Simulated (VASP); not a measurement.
AlCu (rocksalt type): single point with PBE

Crystal: AlCu (rocksalt type).

```
Cu Al
1.0
     0.00000    2.52547    2.52547
     2.52547    0.00000    2.52547
     2.52547    2.52547    0.00000
Cu Al
1 1
Direct
  0.00000 0.00000 0.00000
  0.50000 0.50000 0.50000
```

```json
{"Program": "VASP 6.6.1", "Task": "single point", "Functional": "PBE", "Potentials or basis": "VASP PAW PBE potentials, release 64 (Cu, Al)", "Cutoff": "520 eV", "k mesh": "14 × 14 × 14", "Occupations": "fermi-dirac, width 0.05 eV", "Spin": "no spin polarisation"}
```

```json
{
  "Pressure": "0.1 GPa",
  "Band gap on the k mesh": "zero (bands 7 and 8 overlap by 6.98 eV)"
}
```

Levels at points of the mesh, in eV from the Fermi level:
```
           k point  band 3  band 4  band 5  band 6  band 7  band 8  band 9  band 10  band 11  band 12
(0.00, 0.00, 0.00)   -3.51   -3.51   -3.51   -3.51    5.47    5.47    5.47     9.17     9.17     9.17
(0.50, 0.00, 0.00)   -3.79   -3.79   -3.15   -3.15   -2.56    5.63    5.63     6.22     6.22     7.61
(0.50, 0.50, 0.00)   -3.50   -3.34   -3.05   -3.05   -1.86    1.06    1.06     3.47     5.17    16.51
```

It took 76 s on 1 thread of Intel Xeon 8259CL, on a shared host, peak memory 0.19 GiB.
